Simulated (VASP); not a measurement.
# Sc2BSb3 in VASP: notebook

Sc2BSb3 is run at these levels: PBE; tasks: single point.

All numbers are computed with VASP 6.6.1; they aren't measurements. Logs are shortened: lines on timing, memory, paths and dates and some standing lists are left out, and cuts for length are marked.

**1. The cell of the first run**

The structure is orthorhombic, space group Cmc2_1 (No. 36). Conventional cell: a = 15.501 Å, b = 6.022 Å, c = 5.950 Å, α = 90.00°, β = 90.00°, γ = 90.00°. Within 3.8 Å of Sc (site symmetry 1) lie 6 Sb at 2.83 to 3.19 Å and 4 Sc at 3.60 to 3.63 Å and 2 B at 3.67 to 3.80 Å. B (site symmetry m) has 4 Sb at 2.30 to 2.32 Å within 3.0 Å. Within 3.2 Å of Sb (site symmetry 1) lie 1 B at 2.32 Å and 5 Sc at 2.83 to 3.19 Å. Within 3.0 Å of Sb (site symmetry m) lie 2 B at 2.30 to 2.31 Å and 2 Sc at 2.87 Å.

**2. Single point, PBE**

INCAR

```
  PREC = Accurate
  ENCUT = 520
  EDIFF = 1E-6
  ISMEAR = 0
  SIGMA = 0.2
  LREAL = F
  LASPH = T
  NELM = 80
  ALGO = Normal
  ISIF = 2
  LWAVE = F
  LCHARG = F
  GGA = PE
  NBANDS = 52
```

KPOINTS

```
regular mesh
0
Gamma
  4 4 4
```

POSCAR

```
Sc2BSb3
1.0
    0.0000000000      0.0000000000     -5.9501724003
    0.0000000000      6.0218006782      0.0000000000
    7.7503671817     -3.0109003391      0.0000000000
Sc B Sb
4 2 6
Direct
    0.0763189290      0.4333208146      0.3688911180
    0.5763189290      0.9355703034      0.3688911180
    0.5763189290      0.5666791854      0.6311088820
    0.0763189290      0.0644296966      0.6311088820
    0.9495936057      0.8533312009      1.0000000000
    0.4495936057      0.1466687991      1.0000000000
    0.0815390034      0.6029451507      0.7339952893
    0.0815390034      0.8689498614      0.2660047107
    0.0676905297      0.2162852284      1.0000000000
    0.5815390034      0.1310501386      0.7339952893
    0.5815390034      0.3970548493      0.2660047107
    0.5676905297      0.7837147716      1.0000000000
```

Potentials or basis: VASP PAW PBE potentials, release 64 (Sc_sv, B, Sb).

On the command line:

```
> cat potpaw_PBE.64/Sc_sv/POTCAR potpaw_PBE.64/B/POTCAR potpaw_PBE.64/Sb/POTCAR > POTCAR
> mpirun -np 1 vasp_std > vasp.out
```

OUTCAR:

```text
PREC = Accurate
   ENCUT = 520
   EDIFF = 1E-6
   ISMEAR = 0
   LREAL = F
   LASPH = T
   NELM = 80
   ISIF = 2
   GGA = PE

 ion  position               nearest neighbor table
   1  0.076  0.433  0.369-   7 2.83   9 2.87   8 3.04  11 3.05  11 3.11   8 3.19
   2  0.576  0.936  0.369-  10 2.83  12 2.87  11 3.04   8 3.05   8 3.11  11 3.19
   3  0.576  0.567  0.631-  11 2.83  12 2.87  10 3.04   7 3.05   7 3.11  10 3.19
   4  0.076  0.064  0.631-   8 2.83   9 2.87   7 3.04  10 3.05  10 3.11   7 3.19
   5  0.950  0.853  0.000-   9 2.30  12 2.31   7 2.32   8 2.32
   6  0.450  0.147  0.000-  12 2.30   9 2.31  11 2.32  10 2.32
   7  0.082  0.603  0.734-   5 2.32   1 2.83   4 3.04   3 3.05   3 3.11   4 3.19   9 3.55  12 3.56
                            12 3.70   9 3.75
   8  0.082  0.869  0.266-   5 2.32   4 2.83   1 3.04   2 3.05   2 3.11   1 3.19   9 3.55  12 3.56
                            12 3.70   9 3.75
   9  0.068  0.216  0.000-   5 2.30   6 2.31   1 2.87   4 2.87   7 3.55   8 3.55  11 3.56  10 3.56
                            11 3.70  10 3.70   8 3.75   7 3.75
  10  0.582  0.131  0.734-   6 2.32   2 2.83   3 3.04   4 3.05   4 3.11   3 3.19  12 3.55   9 3.56
                             9 3.70  12 3.75
  11  0.582  0.397  0.266-   6 2.32   3 2.83   2 3.04   1 3.05   1 3.11   2 3.19  12 3.55   9 3.56
                             9 3.70  12 3.75
  12  0.568  0.784  0.000-   6 2.30   5 2.31   2 2.87   3 2.87  11 3.55  10 3.55   7 3.56   8 3.56
                             7 3.70   8 3.70  10 3.75  11 3.75

  LATTYP: Found a base centered orthorhombic cell.
 ALAT       =     6.0218006782
 B/A-ratio  =     2.5741028625
 C/A-ratio  =     0.9881051729

  Lattice vectors:

 A1 = (  -7.7503671817,   3.0109003391,   0.0000000000)
 A2 = (   7.7503671817,   3.0109003391,   0.0000000000)
 A3 = (   0.0000000000,   0.0000000000,  -5.9501724003)

Analysis of symmetry for initial positions (statically):
=====================================================================
 Subroutine PRICEL returns:
 Original cell was already a primitive cell.

 Routine SETGRP: Setting up the symmetry group for a
 base centered orthorhombic supercell.

 Subroutine GETGRP returns: Found  4 space group operations
 (whereof  2 operations were pure point group operations)
 out of a pool of  8 trial point group operations.

The static configuration has the point symmetry C_1h.
 The point group associated with its full space group is C_2v.

Analysis of symmetry for dynamics (positions and initial velocities):
=====================================================================
 Subroutine PRICEL returns:
 Original cell was already a primitive cell.

 Routine SETGRP: Setting up the symmetry group for a
 base centered orthorhombic supercell.

 Subroutine GETGRP returns: Found  4 space group operations
 (whereof  2 operations were pure point group operations)
 out of a pool of  8 trial point group operations.

The dynamic configuration has the point symmetry C_1h.
 The point group associated with its full space group is C_2v.

 Subroutine INISYM returns: Found  4 space group operations
 (whereof  2 operations are pure point group operations),
 and found     1 'primitive' translations

----------------------------------------------------------------------------------------

                                     Primitive cell

  volume of cell :     277.7015

  direct lattice vectors                    reciprocal lattice vectors
     0.000000000  0.000000000 -5.950172400     0.000000000  0.000000000 -0.168062357
     0.000000000  6.021800678  0.000000000     0.064513073  0.166063285  0.000000000
     7.750367182 -3.010900339  0.000000000     0.129026145  0.000000000  0.000000000

  length of vectors
     5.950172400  6.021800678  8.314668502     0.168062357  0.178154290  0.129026145

  position of ions in fractional coordinates (direct lattice)
     0.076318929  0.433320815  0.368891118
     0.576318929  0.935570303  0.368891118
     0.576318929  0.566679185  0.631108882
     0.076318929  0.064429697  0.631108882
     0.949593606  0.853331201  0.000000000
     0.449593606  0.146668799  0.000000000
     0.081539003  0.602945151  0.733995289
     0.081539003  0.868949861  0.266004711
[... 24 lines left out ...]
Automatic generation of k-mesh.
 Grid dimensions read from file:
 generate k-points for:    4    4    4

 Generating k-lattice:

  Cartesian coordinates                     Fractional coordinates (reciprocal lattice)
     0.000000000  0.000000000 -0.042015589     0.250000000  0.000000000  0.000000000
     0.016128268  0.041515821  0.000000000     0.000000000  0.250000000  0.000000000
     0.032256536  0.000000000  0.000000000     0.000000000  0.000000000  0.250000000

  Length of vectors
     0.042015589  0.044538572  0.032256536

  Shift w.r.t. Gamma in fractional coordinates (k-lattice)
     0.000000000  0.000000000  0.000000000

 Subroutine IBZKPT returns following result:
 ===========================================

 Found     21 irreducible k-points:

 Following reciprocal coordinates:
            Coordinates               Weight
  0.000000  0.000000  0.000000      1.000000
  0.250000  0.000000  0.000000      2.000000
  0.500000  0.000000  0.000000      1.000000
  0.000000  0.250000  0.000000      4.000000
  0.250000  0.250000  0.000000      8.000000
  0.500000  0.250000  0.000000      4.000000
[... 13 lines left out ...]
  0.250000  0.000000  0.500000      2.000000
  0.500000  0.000000  0.500000      1.000000
   k-points           NKPTS =     21   k-points in BZ     NKDIM =     21   number of bands    NBANDS=     52
   number of dos      NEDOS =    301   number of ions     NIONS =     12
   total plane-waves  NPLWV = 147456
   dimension x,y,z NGX =    48 NGY =   48 NGZ =   64
   dimension x,y,z NGXF=    96 NGYF=   96 NGZF=  128
   ions per type =               4   2   6
   NGX,Y,Z   is equivalent  to a cutoff of  13.41, 13.25, 12.80 a.u.
   NGXF,Y,Z  is equivalent  to a cutoff of  26.82, 26.50, 25.59 a.u.
 SYSTEM =  unknown system
   PREC   = accura    normal or accurate (medium, high low for compatibility)
   ISTART =      0    job   : 0-new  1-cont  2-samecut
   ICHARG =      2    charge: 1-file 2-atom 10-const
   ISPIN  =      1    spin polarized calculation?
   LNONCOLLINEAR =      F non collinear calculations
   LSORBIT =      F    spin-orbit coupling
   LASPH  =      T    aspherical Exc in radial PAW
   ENCUT  =  520.0 eV  38.22 Ry    6.18 a.u.  11.06 11.20 15.46*2*pi/ulx,y,z
   NELM   =     80;   NELMIN=  2; NELMDL= -5     # of ELM steps
   EDIFF  = 0.1E-05   stopping-criterion for ELM
   LREAL  =      F    real-space projection
   EDIFFG = 0.1E-04   stopping-criterion for IOM
   NSW    =      0    number of steps for IOM
   IBRION =     -1    ionic relax: 0-MD 1-quasi-New 2-CG
   NFREE  =      0    steps in history (QN), initial steepest desc. (CG)
   ISIF   =      2    stress and relaxation
   ISYM   =      2    0-nonsym 1-usesym 2-fastsym
   POTIM  = 0.5000    time-step for ionic-motion
   TEBEG  =    0.0;   TEEND  =   0.0 temperature during run
   PSTRESS=    0.0 pullay stress
   NELECT =      80.0000    total number of electrons
   NUPDOWN=      -1.0000    fix difference up-down
   EMIN   =  10.00;   EMAX   =-10.00  energy-range for DOS
   EFERMI =   0.00;   METHOD = LEGACY
   ISMEAR =     0;   SIGMA  =   0.20  broadening in eV -4-tet -1-fermi 0-gaus
   EFERMI_NEDOS =   21; number of points for ismear=-14 and -15
   IALGO  =     38    algorithm
   IMIX   =      4    mixing-type and parameters
     AMIX     =   0.40;   BMIX     =  1.00
     AMIX_MAG =   1.60;   BMIX_MAG =  1.00
  volume/ion in A,a.u.               =      23.14       156.17
  Fermi-wavevector in a.u.,A,eV,Ry     =   1.081215  2.043200 15.905565  1.169026
  Thomas-Fermi vector in A             =   2.217226
   LORBIT       =      0    0 simple, 1 ext, 2 COOP (PROOUT), +10 PAW based schemes
   GGA     = PE    functional components
   LHFCALC =     F    Hartree Fock is set to
   AEXX    =    0.0000 exact exchange contribution
   IVDW    =     0    specifies the selected vdW correction
   LEPSILON=     F    determine dielectric tensor
   LRPA    =     F    only Hartree local field effects (RPA)
 non-spin polarized calculation
 Gauss-broadening in eV      SIGMA  =   0.20
  energy-cutoff  :      520.00
  volume of cell :      277.70
 maximum number of plane-waves:      7520
 NGX is ok and might be reduce to    48
   NGX = 23   NGY = 23   NGZ = 31

 number of electron      80.0000001 magnetization

 Free energy of the ion-electron system (eV)
  ---------------------------------------------------
  ext. energy  EPLUGINS =         0.00000000
  ---------------------------------------------------
  free energy    TOTEN  =       -66.12525832 eV

  energy without entropy =      -66.07111315  energy(sigma->0) =      -66.09818574

 E-fermi :   6.3826     XC(G=0): -10.0104

 val. band max:        6.3761697557   @ k =   0.0000   0.2500   0.0000
 cond. band min:       6.4250830403   @ k =   0.0000   0.0000   0.2500
 fundamental gap:      0.0489132845
 Fermi energy:         6.3826322950

 k-point     1 :       0.0000    0.0000    0.0000
  band No.  band energies     occupation
      1     -43.5865      2.00000
      2     -43.5802      2.00000
      3     -43.5795      2.00000
      4     -43.5756      2.00000
      5     -22.2596      2.00000
      6     -22.2574      2.00000
[... 1144 lines left out ...]
     51       8.2941      0.00000
     52       8.3458      0.00000

------------------------ aborting loop because EDIFF is reached ----------------------------------------

  FORCE on cell =-STRESS in cart. coord.  units (eV):
  Direction    XX          YY          ZZ          XY          YZ          ZX
  --------------------------------------------------------------------------------------
  -------------------------------------------------------------------------------------
  Total        0.6352498      0.0612834     -0.0770458      0.0000000      0.0000000      0.0000000
  in kB        3.6650246      0.3535699     -0.4445098      0.0000000      0.0000000      0.0000000
  external PRESSURE =       1.1913616 kB  Pullay stress =       0.0000000 kB

 VOLUME and BASIS-vectors are now :
 -----------------------------------------------------------------------------
  energy-cutoff  :      520.00
  volume of cell :      277.70
      direct lattice vectors                 reciprocal lattice vectors
     0.000000000  0.000000000 -5.950172400     0.000000000  0.000000000 -0.168062357
     0.000000000  6.021800678  0.000000000     0.064513073  0.166063285  0.000000000
     7.750367182 -3.010900339  0.000000000     0.129026145  0.000000000  0.000000000

 POSITION                                       TOTAL-FORCE (eV/Angst)
 -----------------------------------------------------------------------------------
      2.85904      1.49868     -0.45411        -0.003513      0.002669      0.003346
      2.85904      4.52312     -3.42920        -0.003513     -0.002669      0.003346
      4.89133      1.51222     -3.42920         0.003513     -0.002669      0.003346
      4.89133     -1.51222     -0.45411         0.003513      0.002669      0.003346
      0.00000      5.13859     -5.65025         0.000000     -0.001883     -0.017418
      0.00000      0.88321     -2.67516         0.000000      0.001883     -0.017418
      5.68873      1.42083     -0.48517         0.018230     -0.010961     -0.011185
      2.06163      4.43173     -0.48517        -0.018230     -0.010961     -0.011185
      0.00000      1.30243     -0.40277         0.000000      0.066329      0.033098
      5.68873     -1.42083     -3.46026         0.018230      0.010961     -0.011185
      2.06163      1.59007     -3.46026        -0.018230      0.010961     -0.011185
      0.00000      4.71937     -3.37786         0.000000     -0.066329      0.033098
 -----------------------------------------------------------------------------------
    total drift:                                0.000001     -0.000000      0.000812

  FREE ENERGIE OF THE ION-ELECTRON SYSTEM (eV)
  ---------------------------------------------------
  free  energy   TOTEN  =       -66.1252583166 eV

  energy  without entropy=      -66.0711131543  energy(sigma->0) =      -66.09818574
```

It took 11 min on 1 thread of Intel Xeon 8259CL, shared host; peak memory 0.53 GiB.

What came out:

* Free energy: -66.1253 eV
* Pressure: 0.1 GPa
* Largest force: 0.074 eV/Å
* Band gap on the k mesh: zero (bands 40 and 41 overlap by 0.10 eV)

Forces on the atoms (eV/Å):
```
Sc  -0.004  0.003  0.003
Sc  -0.004 -0.003  0.003
Sc   0.004 -0.003  0.003
Sc   0.004  0.003  0.003
B    0.000 -0.002 -0.017
B    0.000  0.002 -0.017
Sb   0.018 -0.011 -0.011
Sb  -0.018 -0.011 -0.011
Sb   0.000  0.066  0.033
Sb   0.018  0.011 -0.011
Sb  -0.018  0.011 -0.011
Sb   0.000 -0.066  0.033
```

Caveat: spin-orbit coupling is left out, which moves the levels of the heavy elements.

[end of part 1 of 2]
